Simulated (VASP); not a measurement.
AgCl, 4 atoms in the cell. It takes space group P6_3mc (No. 186, hexagonal). The conventional cell has a = 4.174 Å, b = 4.174 Å, c = 6.795 Å, α = 90.00°, β = 90.00°, γ = 120.00°. Within 3.4 Å of Ag (site symmetry 3m) lie 4 Cl at 2.55 to 2.56 Å. Within 3.4 Å of Cl (site symmetry 3m) lie 4 Ag at 2.55 to 2.56 Å. 

| Item | Value |
| --- | --- |
| Program | VASP 6.6.1 |
| Task | single point |
| Functional | PBE |
| Potentials or basis | VASP PAW PBE potentials, release 64 (Ag, Cl) |
| Cutoff | 500 eV |
| k mesh | 6 × 6 × 4 |
| Occupations | gaussian, width 0.1 eV |
| Spin | no spin polarisation |
| Dipole correction | no |
| Further INCAR settings | ALGO = Normal; EDIFF = 1e-06; NBANDS = 26 |

Potentials or basis: VASP PAW PBE potentials, release 64 (Ag, Cl).

Run with:

```console
$ cat potpaw_PBE.64/Ag/POTCAR potpaw_PBE.64/Cl/POTCAR > POTCAR
$ mpirun -np 1 vasp_std > vasp.out
```

Hardware: 1 thread of Intel Xeon 8259CL (shared host).

**Question.** Estimate the wall time of this run.

**Answer.** It took 89 s on 1 thread of Intel Xeon 8259CL, with other jobs on the host, peak memory 0.22 GiB. Counts: scf iterations 13, k points 21.
